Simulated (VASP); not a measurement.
Write the native input for VASP 6.6.1 that does the following.

```yaml
Task: single point
Functional: PBE
Potentials_or_basis: VASP PAW PBE potentials, release 64 (Al, Tl_d, Cl)
Cutoff: 520 eV
k_mesh: 4 × 4 × 4
Occupations: gaussian, width 0.1 eV
Spin: no spin polarisation
Dipole_correction: no
Further_INCAR_settings: ALGO = Normal; EDIFF = 1e-07; NBANDS = 31
```

The structure of Al5TlCl2 lies in POSCAR:

```
Al5TlCl2
1.0
    5.9689369300      0.0000000000      0.0000000000
    0.0000000000      5.9689369300      0.0000000000
    0.0000000000      0.0000000000      5.5636625900
Al Tl Cl
5 1 2
Direct
    0.8031046800      0.8031046800      0.6886940300
    0.1968953200      0.1968953200      0.6886940300
    0.1968953200      0.8031046800      0.6886940300
    0.8031046800      0.1968953200      0.6886940300
    0.5000000000      0.5000000000      0.4464688600
    0.5000000000      0.5000000000      0.8618489300
    0.5000000000      0.0000000000      0.6736561700
    0.0000000000      0.5000000000      0.6736561700
```

The cell was generated, and may not be a known phase.

These files were run (other wordings do the same):

INCAR

```
SYSTEM = Al5TlCl2
PREC = Accurate ; ENCUT = 520
EDIFF = 1E-7 ; ISMEAR = 0
SIGMA = 0.1 ; LREAL = .FALSE.
LASPH = .TRUE. ; NELM = 80
ALGO = Normal ; ISIF = 2
LWAVE = .FALSE. ; LCHARG = .FALSE.
GGA = PE ; NBANDS = 31
```

KPOINTS

```
Automatic mesh
0
G
  4 4 4
  0 0 0
```

Potentials or basis: VASP PAW PBE potentials, release 64 (Al, Tl_d, Cl).

Launch:

```bash
$ cat potpaw_PBE.64/Al/POTCAR potpaw_PBE.64/Tl_d/POTCAR potpaw_PBE.64/Cl/POTCAR > POTCAR
$ mpirun -np 1 vasp_std > vasp.out
```

It gave:

| Item | Value |
| --- | --- |
| Pressure | 25.7 GPa |
| Largest force | 5.520 eV/Å |
| Band gap on the k mesh | zero (bands 21 and 22 overlap by 1.15 eV) |

Caveat: the stress differs along the axes, from 5 to 36 GPa; spin-orbit coupling is left out, which moves the levels of the heavy elements; forces of over 1 eV/Å act on the atoms, so gaps and moduli don't describe the material at rest.

Wall time 110 s on 1 thread of Intel(R) Xeon(R) Platinum 8488C (Sapphire Rapids) (shared host), peak memory 0.35 GiB.
